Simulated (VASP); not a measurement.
# Mg16HS16 (a cell with a defect) in VASP: relaxation of the atoms with PBE

Aim: the relaxation of the atoms of Mg16HS16 (a cell with a defect) with PBE.

Everything below comes from runs of VASP 6.6.1. Logs are shortened: lines on timing, memory, paths and dates and some standing lists are left out, and cuts for length are marked.

## 1. The cell of the first run

The cell holds a defect, 33 atoms: a = 9.058 Å, b = 9.058 Å, c = 9.058 Å, α = 109.47°, β = 109.47°, γ = 109.47°.

## 2. Relaxation of the atoms, PBE (with an interstitial atom)

Input file INCAR:

```
  PREC = Accurate
  ENCUT = 520
  EDIFF = 1E-6
  ISMEAR = 0
  SIGMA = 0.01
  LREAL = Auto
  LASPH = True
  NELM = 80
  ALGO = Normal
  ISIF = 2
  LWAVE = False
  LCHARG = False
  GGA = PE
  IBRION = 2
  NSW = 65
  EDIFFG = -0.025
  NELECT = 130.0
  KPAR = 2
  NCORE = 2
```

Input file KPOINTS:

```
Automatic mesh
0
Gamma
  2 2 2
  0.5 0.5 0.5
```

Input file POSCAR:

```
Mg16HS16
1.0
   -5.2297550323     -5.2297550323      5.2297550323
    5.2297550323      5.2297550323      5.2297550323
   -5.2297550323      5.2297550323     -5.2297550323
Mg S H
16 16 1
Direct
    0.0000000000      0.0031176268      0.0000000000
    0.2515549999     -0.0015273997      0.7484726003
    0.0000000000      0.2500000000      0.7531176268
    0.4969176004     -0.0015549999      0.4969176004
    0.2515273997      0.2500000000      0.5030823996
    0.0000000000      0.5015273997      0.5030823996
    0.7484726003     -0.0015273997      0.2515549999
    0.5030823996      0.2500000000      0.2515273997
    0.2468823732      0.4968823732      0.2468823732
    0.0000000000      0.7530823996      0.2515273997
    0.7531176268      0.2500000000      0.0000000000
    0.5030823996      0.5015273997      0.0000000000
    0.2515273997      0.7530823996      0.0000000000
    0.7484726003      0.5015549999      0.7484726003
    0.4969176004      0.7469176004      0.7484450001
    0.7484450001      0.7469176004      0.4969176004
    0.0000000000      0.5095321693      0.0000000000
    0.2498469198      0.4998469198      0.7514174209
    0.0000000000      0.7515705010      0.7501530802
    0.4984294990      0.4985825791      0.4984294990
    0.2485825791      0.7484294990      0.4984294990
    0.0000000000      0.0001530802      0.5015705010
    0.7514174209      0.4998469198      0.2498469198
    0.4984294990      0.7484294990      0.2485825791
    0.2498469198      0.0014174209      0.2498469198
    0.0000000000      0.2500000000      0.2595321693
    0.7501530802      0.7515705010      0.0000000000
    0.5015705010      0.0001530802      0.0000000000
    0.2595321693      0.2500000000      0.0000000000
    0.7404678307     -0.0095321693      0.7404678307
    0.5015705010      0.2500000000      0.7501530802
    0.7501530802      0.2500000000      0.5015705010
    0.0000000000      0.2500000000      0.0000000000
```

Potentials or basis: VASP PAW PBE potentials, release 64 (Mg, S, H).

The run is started by

```sh
cat potpaw_PBE.64/Mg/POTCAR potpaw_PBE.64/S/POTCAR potpaw_PBE.64/H/POTCAR > POTCAR
mpirun -np 4 vasp_std > vasp.out
```

OUTCAR:

```text
PREC = Accurate
   ENCUT = 520
   EDIFF = 1E-6
   ISMEAR = 0
   LREAL = Auto
   LASPH = True
   NELM = 80
   ISIF = 2
   GGA = PE
   IBRION = 2
   NSW = 65
   EDIFFG = -0.025
   NELECT = 130.0

 ion  position               nearest neighbor table
   1  0.000  0.003  0.000-  33 2.24  25 2.62  27 2.62  19 2.62  29 2.65  26 2.65  30 2.65   9 3.65
                            11 3.65   3 3.65
   2  0.252  0.998  0.748-  29 2.59  21 2.60  28 2.61  31 2.61  22 2.62  19 2.62
   3  0.000  0.250  0.753-  33 2.24  18 2.62  32 2.62  22 2.62  30 2.65  17 2.65  29 2.65   9 3.65
                            11 3.65   1 3.65
   4  0.497  0.998  0.497-  30 2.59  25 2.60  21 2.61  24 2.61  31 2.62  32 2.62
   5  0.252  0.250  0.503-  26 2.59  31 2.60  22 2.61  18 2.61  20 2.62  25 2.62
   6  0.000  0.502  0.503-  26 2.59  19 2.60  32 2.61  18 2.61  21 2.62  23 2.62
   7  0.748  0.998  0.252-  26 2.59  24 2.60  22 2.61  32 2.61  28 2.62  27 2.62
   8  0.503  0.250  0.252-  29 2.59  32 2.60  28 2.61  23 2.61  20 2.62  25 2.62
   9  0.247  0.497  0.247-  33 2.24  21 2.62  24 2.62  20 2.62  26 2.65  29 2.65  17 2.65   3 3.65
                            11 3.65   1 3.65
  10  0.000  0.753  0.252-  17 2.59  22 2.60  27 2.61  25 2.61  21 2.62  23 2.62
  11  0.753  0.250  0.000-  33 2.24  23 2.62  31 2.62  28 2.62  26 2.65  17 2.65  30 2.65   3 3.65
                             9 3.65   1 3.65
  12  0.503  0.502  0.000-  29 2.59  27 2.60  31 2.61  23 2.61  24 2.62  18 2.62
  13  0.252  0.753  0.000-  17 2.59  28 2.60  19 2.61  25 2.61  24 2.62  18 2.62
[... 17 lines left out ...]
  31  0.502  0.250  0.750-   5 2.60   2 2.61  12 2.61   4 2.62  14 2.62  11 2.62
  32  0.750  0.250  0.502-   8 2.60   7 2.61   6 2.61   4 2.62  14 2.62   3 2.62
  33  0.000  0.250  0.000-   1 2.24   3 2.24   9 2.24  11 2.24

  LATTYP: Found a body centered cubic cell.
 ALAT       =    10.4595100646

  Lattice vectors:

 A1 = (  -5.2297550323,  -5.2297550323,   5.2297550323)
 A2 = (   5.2297550323,   5.2297550323,   5.2297550323)
 A3 = (  -5.2297550323,   5.2297550323,  -5.2297550323)

Analysis of symmetry for initial positions (statically):
=====================================================================
 Subroutine PRICEL returns:
 Original cell was already a primitive cell.

 Routine SETGRP: Setting up the symmetry group for a
 body centered cubic supercell.

 Subroutine GETGRP returns: Found 24 space group operations
 (whereof  6 operations were pure point group operations)
 out of a pool of 48 trial point group operations.

The static configuration has the point symmetry C_3v.
 The point group associated with its full space group is T_d .

Analysis of symmetry for dynamics (positions and initial velocities):
=====================================================================
 Subroutine PRICEL returns:
 Original cell was already a primitive cell.

 Routine SETGRP: Setting up the symmetry group for a
 body centered cubic supercell.

[... 167 lines left out ...]
  Thomas-Fermi vector in A             =   2.131234
   LORBIT       =      0    0 simple, 1 ext, 2 COOP (PROOUT), +10 PAW based schemes
   GGA     = PE    functional components
   LHFCALC =     F    Hartree Fock is set to
   AEXX    =    0.0000 exact exchange contribution
   IVDW    =     0    specifies the selected vdW correction
   LEPSILON=     F    determine dielectric tensor
   LRPA    =     F    only Hartree local field effects (RPA)
 conjugate gradient relaxation of ions
 non-spin polarized calculation
 Gauss-broadening in eV      SIGMA  =   0.01
  energy-cutoff  :      520.00
  volume of cell :      572.14
 maximum number of plane-waves:     15375
 NGX is ok and might be reduce to    70

--------------------------------------- Ionic step        1  -------------------------------------------

 number of electron     129.9999987 magnetization

 Free energy of the ion-electron system (eV)
  ---------------------------------------------------
  ext. energy  EPLUGINS =         0.00000000
  ---------------------------------------------------
  free energy    TOTEN  =      -130.72150897 eV

  energy without entropy =     -130.72150897  energy(sigma->0) =     -130.72150897

------------------------ aborting loop because EDIFF is reached ----------------------------------------

  FORCE on cell =-STRESS in cart. coord.  units (eV):
  Direction    XX          YY          ZZ          XY          YZ          ZX
  --------------------------------------------------------------------------------------
  -------------------------------------------------------------------------------------
  Total       10.3558290     10.3558290     10.3558290      0.0000000     -0.0000000      0.0000000
  in kB       28.9995609     28.9995609     28.9995609      0.0000000     -0.0000000      0.0000000
  external PRESSURE =      28.9995609 kB  Pullay stress =       0.0000000 kB
[... 523 lines left out ...]
--------------------------------------- Ionic step        9  -------------------------------------------

 number of electron     129.9999983 magnetization

 Free energy of the ion-electron system (eV)
  ---------------------------------------------------
  ext. energy  EPLUGINS =         0.00000000
  ---------------------------------------------------
  free energy    TOTEN  =      -131.58341566 eV

  energy without entropy =     -131.58341566  energy(sigma->0) =     -131.58341566

 E-fermi :   4.8513     XC(G=0):  -9.6851

 val. band max:        4.7661174917   @ k =  -0.2500   0.2500   0.2500
 cond. band min:       6.9165608544   @ k =  -0.2500   0.2500   0.2500
 fundamental gap:      2.1504433626
 Fermi energy:         4.8512700692

 k-point     1 :       0.2500    0.2500    0.2500
  band No.  band energies     occupation
      1      -8.4523      2.00000
      2      -8.4523      2.00000
      3      -8.4523      2.00000
      4      -8.4172      2.00000
      5      -7.5898      2.00000
      6      -7.5898      2.00000
[... 69 lines left out ...]
     76       7.9868      0.00000
     77       8.0888      0.00000

 k-point     2 :      -0.2500    0.2500    0.2500
  band No.  band energies     occupation
      1      -8.7971      2.00000
      2      -8.1593      2.00000
      3      -8.1593      2.00000
      4      -8.1163      2.00000
      5      -8.0788      2.00000
      6      -7.7884      2.00000
[... 69 lines left out ...]
     76       8.9037      0.00000
     77       8.9778      0.00000
 [bands above 77 left out]

------------------------ aborting loop because EDIFF is reached ----------------------------------------

  FORCE on cell =-STRESS in cart. coord.  units (eV):
  Direction    XX          YY          ZZ          XY          YZ          ZX
  --------------------------------------------------------------------------------------
  -------------------------------------------------------------------------------------
  Total       11.0840032     11.0840032     11.0840032     -0.0000000      0.0000000      0.0000000
  in kB       31.0386764     31.0386764     31.0386764     -0.0000000      0.0000000      0.0000000
  external PRESSURE =      31.0386764 kB  Pullay stress =       0.0000000 kB
[... 48 lines left out ...]
  FREE ENERGIE OF THE ION-ELECTRON SYSTEM (eV)
  ---------------------------------------------------
  free  energy   TOTEN  =      -131.5834156613 eV

  energy  without entropy=     -131.5834156613  energy(sigma->0) =     -131.58341566

 reached required accuracy - stopping structural energy minimisation
```

Wall time 9.8 min (4 MPI ranks of Oxide Virtual Turin-like, shared host); peak memory 0.48 GiB.

Results:

```
Free energy                  : -131.5834 eV
Energy gained by relaxing    : 26.1 meV/atom
Ionic steps                  : 9
Largest force after relaxing : 0.017 eV/Å
```

Forces in eV/Å, atoms in the order of the input:
```
Mg   0.004  0.004  0.004
Mg  -0.012  0.001  0.012
Mg  -0.004  0.004 -0.004
Mg  -0.001 -0.012 -0.012
Mg   0.001  0.012 -0.012
Mg  -0.012 -0.001 -0.012
Mg  -0.012  0.012  0.001
Mg   0.001 -0.012  0.012
Mg   0.004 -0.004 -0.004
Mg   0.012 -0.001  0.012
Mg  -0.004 -0.004  0.004
Mg  -0.012 -0.012 -0.001
Mg   0.012  0.012 -0.001
Mg  -0.001  0.012  0.012
Mg   0.012 -0.012  0.001
Mg   0.012  0.001 -0.012
S    0.005  0.005  0.005
S   -0.011  0.011  0.003
S    0.011 -0.003  0.011
S   -0.003 -0.011 -0.011
S    0.011  0.003 -0.011
S   -0.011 -0.003 -0.011
S   -0.011  0.003  0.011
S    0.011 -0.011  0.003
S   -0.003  0.011  0.011
S   -0.005  0.005 -0.005
S    0.011  0.011 -0.003
S   -0.011 -0.011 -0.003
S   -0.005 -0.005  0.005
S    0.005 -0.005 -0.005
S    0.003 -0.011  0.011
S    0.003  0.011 -0.011
H    0.000  0.000  0.000
```

The path:
```csv
step,energy change (eV),largest force (eV/Å),pressure (GPa)
1,0.0000,1.0690,2.90
2,-0.3728,0.7405,2.99
3,-0.6435,0.3015,3.24
4,-0.7388,0.2175,3.21
5,-0.8500,0.1425,3.15
6,-0.8514,0.0981,3.16
7,-0.8603,0.0331,3.11
8,-0.8606,0.0333,3.10
9,-0.8619,0.0166,3.10
```

Final structure:
```
CELL_PARAMETERS angstrom
-5.22976 -5.22976 5.22976
5.22976 5.22976 5.22976
-5.22976 5.22976 -5.22976
ATOMIC_POSITIONS crystal
Mg 0.00000 0.02711 0.00000
Mg 0.25427 0.99658 0.74658
Mg 0.00000 0.25000 0.77711
Mg 0.49231 0.99573 0.49231
Mg 0.25342 0.25000 0.50769
Mg 0.00000 0.50342 0.50769
Mg 0.74658 0.99658 0.25427
Mg 0.50769 0.25000 0.25342
Mg 0.22289 0.47289 0.22289
Mg 0.00000 0.75769 0.25342
Mg 0.77711 0.25000 0.00000
Mg 0.50769 0.50342 0.00000
Mg 0.25342 0.75769 0.00000
Mg 0.74658 0.50427 0.74658
Mg 0.49231 0.74231 0.74573
Mg 0.74573 0.74231 0.49231
S 0.00000 0.52867 0.00000
S 0.24936 0.49936 0.75555
S 0.00000 0.75618 0.75064
S 0.49382 0.49445 0.49382
S 0.24445 0.74382 0.49382
S 0.00000 0.00064 0.50618
S 0.75555 0.49936 0.24936
S 0.49382 0.74382 0.24445
S 0.24936 0.00555 0.24936
S 0.00000 0.25000 0.27867
S 0.75064 0.75618 0.00000
S 0.50618 0.00064 0.00000
S 0.27867 0.25000 0.00000
S 0.72133 0.97133 0.72133
S 0.50618 0.25000 0.75064
S 0.75064 0.25000 0.50618
H 0.00000 0.25000 0.00000
```

Caveat: the cell carries a net charge on a neutralising background, which shifts energy and pressure; the cell differs from its parent crystal (with an interstitial atom); the cell is charged against a uniform background, so pressure and absolute levels hang on convention.
